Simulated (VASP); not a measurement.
# ZrS (Fm-3m) in VASP: settings compared

The runs below take ZrS through relaxation of the atoms, single point, with PBEsol, r2SCAN.

All numbers are computed with VASP 6.6.1; they aren't measurements. Logs are shortened: lines on timing, memory, paths and dates and some standing lists are left out, and cuts for length are marked.

## 1. The cell of the first run

The structure is cubic, space group Fm-3m (No. 225). The conventional cell has a = 4.661 Å, b = 4.661 Å, c = 4.661 Å, α = 90.00°, β = 90.00°, γ = 90.00°. Within 3.1 Å of Zr (site symmetry m-3m) lie 6 S at 2.33 Å. Within 3.1 Å of S (site symmetry m-3m) lie 6 Zr at 2.33 Å.

## 2. Relaxation of the atoms, PBEsol

The input, INCAR:

```
SYSTEM = ZrS
ALGO     = Normal         ! electronic algorithm
EDIFF    = 1E-7           ! SCF threshold, eV
EDIFFG   = -0.01          ! ionic threshold
ENCUT    = 450            ! plane-wave cutoff, eV
GGA      = PS             ! functional
GGA_COMPAT= .FALSE.      
IBRION   = 2              ! ionic algorithm
ISIF     = 2              ! what is computed and relaxed
ISMEAR   = -1             ! smearing method
ISYM     = 0            
LASPH    = .TRUE.         ! aspherical terms in the spheres
LCHARG   = .FALSE.        ! write CHGCAR
LREAL    = .FALSE.        ! projectors in reciprocal space
LWAVE    = .FALSE.        ! write WAVECAR
NELM     = 120            ! most SCF steps
NELMIN   = 4            
NSW      = 50             ! ionic steps
PREC     = Accurate       ! precision mode
SIGMA    = 0.03           ! smearing width, eV
```

The input, KPOINTS:

```
Automatic mesh
0
Gamma
  9 9 9
  0.5 0.5 0.5
```

The input, POSCAR:

```
ZrS
1.0
    0.0000000000      2.3307480046      2.3307480046
    2.3307480046      0.0000000000      2.3307480046
    2.3307480046      2.3307480046      0.0000000000
Zr S
1 1
Direct
    0.0000000000      0.0000000000      0.0000000000
    0.5000000000      0.5000000000      0.5000000000
```

Potentials or basis: VASP PAW PBE potentials, release 64 (Zr_sv, S).

On the command line:

```sh
cat potpaw_PBE.64/Zr_sv/POTCAR potpaw_PBE.64/S/POTCAR > POTCAR
mpirun -np 1 vasp_std > vasp.out
```

OUTCAR:

```text
SYSTEM = ZrS
   EDIFF = 1E-7
   EDIFFG = -0.01
   ENCUT = 450
   GGA = PS
   IBRION = 2
   ISIF = 2
   ISMEAR = -1
   ISYM = 0
   LASPH = .TRUE.
   LREAL = .FALSE.
   NELM = 120
   NELMIN = 4
   NSW = 50
   PREC = Accurate

 ion  position               nearest neighbor table
   1  0.000  0.000  0.000-   2 2.33   2 2.33   2 2.33   2 2.33   2 2.33   2 2.33
   2  0.500  0.500  0.500-   1 2.33   1 2.33   1 2.33   1 2.33   1 2.33   1 2.33

IMPORTANT INFORMATION: All symmetrisations will be switched off!
NOSYMM: (Re-)initialisation of all symmetry stuff for point group C_1.

----------------------------------------------------------------------------------------

                                     Primitive cell

  volume of cell :      25.3230

  direct lattice vectors                    reciprocal lattice vectors
     0.000000000  2.330748005  2.330748005    -0.214523406  0.214523406  0.214523406
     2.330748005  0.000000000  2.330748005     0.214523406 -0.214523406  0.214523406
     2.330748005  2.330748005  0.000000000     0.214523406  0.214523406 -0.214523406

  length of vectors
     3.296175439  3.296175439  3.296175439     0.371565438  0.371565438  0.371565438

  position of ions in fractional coordinates (direct lattice)
     0.000000000  0.000000000  0.000000000
     0.500000000  0.500000000  0.500000000

  ion indices of the primitive-cell ions
   primitive index   ion index
                 1           1
                 2           2

----------------------------------------------------------------------------------------

 KPOINTS: Automatic mesh

Automatic generation of k-mesh.
 Grid dimensions read from file:
 generate k-points for:    9    9    9

 Generating k-lattice:

  Cartesian coordinates                     Fractional coordinates (reciprocal lattice)
    -0.023835934  0.023835934  0.023835934     0.111111111  0.000000000  0.000000000
     0.023835934 -0.023835934  0.023835934     0.000000000  0.111111111  0.000000000
     0.023835934  0.023835934 -0.023835934     0.000000000  0.000000000  0.111111111

  Length of vectors
     0.041285049  0.041285049  0.041285049

  Shift w.r.t. Gamma in fractional coordinates (k-lattice)
     0.500000000  0.500000000  0.500000000

 Subroutine IBZKPT returns following result:
 ===========================================

 Found   1460 irreducible k-points:

 Following reciprocal coordinates:
            Coordinates               Weight
  0.055556  0.055556  0.055556      2.000000
  0.055556  0.000000  0.000000      2.000000
  0.000000  0.000000 -0.055556      2.000000
  0.000000  0.055556  0.000000      2.000000
  0.166667  0.055556  0.055556      2.000000
  0.055556  0.166667  0.055556      2.000000
[... 16 lines left out ...]
  0.000000  0.222222 -0.055556      2.000000
  0.222222  0.000000 -0.055556      2.000000
 [... further k-points ...]
   k-points           NKPTS =   1460   k-points in BZ     NKDIM =   1460   number of bands    NBANDS=     13
   number of dos      NEDOS =    301   number of ions     NIONS =      2
   total plane-waves  NPLWV =  13824
   dimension x,y,z NGX =    24 NGY =   24 NGZ =   24
   dimension x,y,z NGXF=    48 NGYF=   48 NGZF=   48
   ions per type =               1   1
   NGX,Y,Z   is equivalent  to a cutoff of  12.10, 12.10, 12.10 a.u.
   NGXF,Y,Z  is equivalent  to a cutoff of  24.21, 24.21, 24.21 a.u.
 SYSTEM =  ZrS
   PREC   = accura    normal or accurate (medium, high low for compatibility)
   ISTART =      0    job   : 0-new  1-cont  2-samecut
   ICHARG =      2    charge: 1-file 2-atom 10-const
   ISPIN  =      1    spin polarized calculation?
   LNONCOLLINEAR =      F non collinear calculations
   LSORBIT =      F    spin-orbit coupling
   LASPH  =      T    aspherical Exc in radial PAW
   ENCUT  =  450.0 eV  33.07 Ry    5.75 a.u.   5.70  5.70  5.70*2*pi/ulx,y,z
   NELM   =    120;   NELMIN=  4; NELMDL= -5     # of ELM steps
   EDIFF  = 0.1E-06   stopping-criterion for ELM
   LREAL  =      F    real-space projection
   EDIFFG = -.1E-01   stopping-criterion for IOM
   NSW    =     50    number of steps for IOM
   IBRION =      2    ionic relax: 0-MD 1-quasi-New 2-CG
   NFREE  =      1    steps in history (QN), initial steepest desc. (CG)
   ISIF   =      2    stress and relaxation
   ISYM   =      0    0-nonsym 1-usesym 2-fastsym
   POTIM  = 0.5000    time-step for ionic-motion
   TEBEG  =    0.0;   TEEND  =   0.0 temperature during run
   PSTRESS=    0.0 pullay stress
   NELECT =      18.0000    total number of electrons
   NUPDOWN=      -1.0000    fix difference up-down
   EMIN   =  10.00;   EMAX   =-10.00  energy-range for DOS
   EFERMI =   0.00;   METHOD = LEGACY
   ISMEAR =    -1;   SIGMA  =   0.03  broadening in eV -4-tet -1-fermi 0-gaus
   EFERMI_NEDOS =   21; number of points for ismear=-14 and -15
   IALGO  =     38    algorithm
   IMIX   =      4    mixing-type and parameters
     AMIX     =   0.40;   BMIX     =  1.00
     AMIX_MAG =   1.60;   BMIX_MAG =  1.00
  volume/ion in A,a.u.               =      12.66        85.44
  Fermi-wavevector in a.u.,A,eV,Ry     =   1.461034  2.760954 29.043276  2.134621
  Thomas-Fermi vector in A             =   2.577413
   LORBIT       =      0    0 simple, 1 ext, 2 COOP (PROOUT), +10 PAW based schemes
   GGA     = PS    functional components
   LHFCALC =     F    Hartree Fock is set to
   AEXX    =    0.0000 exact exchange contribution
   IVDW    =     0    specifies the selected vdW correction
   LEPSILON=     F    determine dielectric tensor
   LRPA    =     F    only Hartree local field effects (RPA)
 conjugate gradient relaxation of ions
 non-spin polarized calculation
  energy-cutoff  :      450.00
  volume of cell :       25.32
 maximum number of plane-waves:       568
   NGX = 11   NGY = 11   NGZ = 11

 number of electron      17.9999998 magnetization

 Free energy of the ion-electron system (eV)
  ---------------------------------------------------
  ext. energy  EPLUGINS =         0.00000000
  ---------------------------------------------------
  free energy    TOTEN  =       -14.55595902 eV

  energy without entropy =      -14.55360845  energy(sigma->0) =      -14.55478374

 E-fermi :  15.6354     XC(G=0): -13.2557

 val. band max:       15.5827604528   @ k =   0.0000  -0.1111  -0.1667
 cond. band min:      15.6624672070   @ k =   0.1111   0.1111  -0.1667
 fundamental gap:      0.0797067542
 Fermi energy:        15.6353941723

 k-point     1 :       0.0556    0.0556    0.0556
  band No.  band energies     occupation
      1     -33.5302      2.00000
      2     -11.5262      2.00000
      3     -11.4794      2.00000
      4     -11.4794      2.00000
      5      -1.6820      2.00000
      6      11.7471      2.00000
      7      11.8046      2.00000
      8      11.8046      2.00000
      9      13.3672      2.00000
     10      13.3672      2.00000
     11      13.5473      2.00000
     12      14.8514      2.00000
     13      14.8514      2.00000

 k-point     2 :       0.0556    0.0000    0.0000
  band No.  band energies     occupation
      1     -33.5302      2.00000
      2     -11.5262      2.00000
      3     -11.4794      2.00000
      4     -11.4794      2.00000
      5      -1.6820      2.00000
      6      11.7471      2.00000
      7      11.8046      2.00000
      8      11.8046      2.00000
      9      13.3672      2.00000
     10      13.3672      2.00000
     11      13.5473      2.00000
     12      14.8514      2.00000
     13      14.8514      2.00000

 k-point     3 :       0.0000    0.0000   -0.0556
  band No.  band energies     occupation
      1     -33.5302      2.00000
      2     -11.5262      2.00000
      3     -11.4794      2.00000
      4     -11.4794      2.00000
      5      -1.6820      2.00000
      6      11.7471      2.00000
      7      11.8046      2.00000
      8      11.8046      2.00000
      9      13.3672      2.00000
     10      13.3672      2.00000
     11      13.5473      2.00000
     12      14.8514      2.00000
     13      14.8514      2.00000

 k-point     4 :       0.0000    0.0556    0.0000
  band No.  band energies     occupation
      1     -33.5302      2.00000
      2     -11.5262      2.00000
      3     -11.4794      2.00000
      4     -11.4794      2.00000
      5      -1.6820      2.00000
      6      11.7471      2.00000
      7      11.8046      2.00000
      8      11.8046      2.00000
      9      13.3672      2.00000
     10      13.3672      2.00000
     11      13.5473      2.00000
     12      14.8514      2.00000
     13      14.8514      2.00000

 k-point     5 :       0.1667    0.0556    0.0556
  band No.  band energies     occupation
      1     -33.5076      2.00000
      2     -11.7506      2.00000
      3     -11.5265      2.00000
      4     -11.4812      2.00000
      5      -1.2391      2.00000
      6      10.2482      2.00000
      7      10.4780      2.00000
      8      11.0387      2.00000
      9      13.5999      2.00000
     10      14.0428      2.00000
     11      14.3583      2.00000
     12      15.7867      0.01284
     13      16.9659      0.00000
[... 257 lines left out ...]
 k-point    22 :       0.0556   -0.2222    0.0000
  band No.  band energies     occupation
      1     -33.4607      2.00000
      2     -12.1963      2.00000
      3     -11.5723      2.00000
      4     -11.5085      2.00000
      5      -0.3102      2.00000
      6       8.4569      2.00000
      7       9.2452      2.00000
      8       9.7430      2.00000
      9      14.5631      2.00000
     10      14.6742      2.00000
     11      15.5509      1.88699
     12      18.1860      0.00000
     13      19.6770      0.00000

 k-point    23 :       0.0000    0.2222   -0.0556
  band No.  band energies     occupation
      1     -33.4607      2.00000
      2     -12.1963      2.00000
      3     -11.5723      2.00000
      4     -11.5085      2.00000
      5      -0.3102      2.00000
      6       8.4569      2.00000
      7       9.2452      2.00000
      8       9.7430      2.00000
      9      14.5631      2.00000
     10      14.6742      2.00000
     11      15.5509      1.88699
     12      18.1860      0.00000
     13      19.6770      0.00000

 k-point    24 :       0.2222    0.0000   -0.0556
  band No.  band energies     occupation
      1     -33.4607      2.00000
      2     -12.1963      2.00000
      3     -11.5723      2.00000
      4     -11.5085      2.00000
      5      -0.3102      2.00000
      6       8.4569      2.00000
      7       9.2452      2.00000
      8       9.7430      2.00000
      9      14.5631      2.00000
     10      14.6742      2.00000
     11      15.5509      1.88699
     12      18.1860      0.00000
     13      19.6770      0.00000

 [... further k-points ...]
[... 5 lines left out ...]
  --------------------------------------------------------------------------------------
  -------------------------------------------------------------------------------------
  Total       14.1149073     14.1149060     14.1149072     -0.0000017     -0.0000010      0.0000004
  in kB      893.0435806    893.0435008    893.0435778     -0.0001096     -0.0000662      0.0000250
  external PRESSURE =     893.0435531 kB  Pullay stress =       0.0000000 kB

 VOLUME and BASIS-vectors are now :
 -----------------------------------------------------------------------------
  energy-cutoff  :      450.00
  volume of cell :       25.32
      direct lattice vectors                 reciprocal lattice vectors
     0.000000000  2.330748005  2.330748005    -0.214523406  0.214523406  0.214523406
     2.330748005  0.000000000  2.330748005     0.214523406 -0.214523406  0.214523406
     2.330748005  2.330748005  0.000000000     0.214523406  0.214523406 -0.214523406

 POSITION                                       TOTAL-FORCE (eV/Angst)
 -----------------------------------------------------------------------------------
      0.00000      0.00000      0.00000         0.000000     -0.000000      0.000000
      2.33075      2.33075      2.33075        -0.000000      0.000000     -0.000000
 -----------------------------------------------------------------------------------
    total drift:                                0.000000     -0.000000      0.000000

  FREE ENERGIE OF THE ION-ELECTRON SYSTEM (eV)
  ---------------------------------------------------
  free  energy   TOTEN  =       -14.5559590241 eV

  energy  without entropy=      -14.5536084471  energy(sigma->0) =      -14.55478374

 reached required accuracy - stopping structural energy minimisation
```

It took 6.9 min on 1 thread of Intel Xeon 8259CL, shared host; peak memory 0.51 GiB.

Results:

```
Free energy             : -14.5560 eV
Pressure after relaxing : 89.3 GPa
```

Final structure:
```
Zr S
1.0
     0.00000    2.33075    2.33075
     2.33075    0.00000    2.33075
     2.33075    2.33075    0.00000
Zr S
1 1
Direct
  0.00000 0.00000 0.00000
  0.50000 0.50000 0.50000
```

Caveat: the relaxation stopped at its first step, so nothing moved; the highest band is partly filled, so the run has too few bands; the PAW data sets were made with another functional, which shifts forces and pressure a little.

## 3. Single point, r2SCAN

This run uses another cell than the first one, of 18.09 Å³/atom.

The input, POSCAR:

```
ZrS
1.0
    0.0000000000      2.6250000000      2.6250000000
    2.6250000000      0.0000000000      2.6250000000
    2.6250000000      2.6250000000      0.0000000000
Zr S
1 1
Direct
    0.0000000000      0.0000000000      0.0000000000
    0.5000000000      0.5000000000      0.5000000000
```

The input, INCAR.step1:

```
SYSTEM = ZrS
PREC = Accurate ; ENCUT = 550
ISMEAR = -1 ; SIGMA = 0.03
LREAL = .False. ; LASPH = .True.
NELM = 120 ; NBANDS = 16
GGA = PE ; ALGO = Normal
EDIFF = 1E-5 ; LWAVE = .True.
LCHARG = .False. ; GGA_COMPAT = .False.
```

The input, INCAR.step2:

```
SYSTEM = ZrS
PREC = Accurate ; ENCUT = 550
EDIFF = 1E-6 ; ISMEAR = -1
SIGMA = 0.03 ; LREAL = .False.
LASPH = .True. ; NELM = 120
ALGO = Normal ; ISIF = 2
LWAVE = .False. ; LCHARG = .True.
METAGGA = R2SCAN ; LMIXTAU = .True.
LELF = .True. ; LVHAR = .True.
NBANDS = 16 ; ISTART = 1
GGA_COMPAT = .False.
```

The input, KPOINTS:

```
regular mesh
0
Gamma
  9 9 9
  0 0 0
```

Potentials or basis: VASP PAW PBE potentials, release 64 (Zr_sv, S).

On the command line:

```sh
cat potpaw_PBE.64/Zr_sv/POTCAR potpaw_PBE.64/S/POTCAR > POTCAR
cp INCAR.step1 INCAR
mpirun -np 1 vasp_std > vasp.out
cp INCAR.step2 INCAR
mpirun -np 1 vasp_std > vasp.out
```

Run time: 80 s. Hardware: 1 thread of Intel Xeon (Emerald Rapids), shared host; peak memory 0.17 GiB.

Results (log left out):

```
Free energy            : -33.8783 eV
Pressure               : -2.0 GPa
Band gap on the k mesh : zero (bands 9 and 10 overlap by 2.65 eV)
```

Levels at points of the mesh, in eV from the Fermi level:
| k point | band 6 | band 7 | band 8 | band 9 | band 10 | band 11 | band 12 | band 13 |
| --- | --- | --- | --- | --- | --- | --- | --- | --- |
| (0.00, 0.00, 0.00) | -3.94 | -3.94 | -3.94 | -1.38 | -1.38 | -1.38 | -0.63 | -0.63 |

Caveat: the PAW data sets were made with another functional, which shifts forces and pressure a little.

[end of part 1 of 2]

The gap in the log of VASP goes by the Fermi energy; the results here count the filled bands.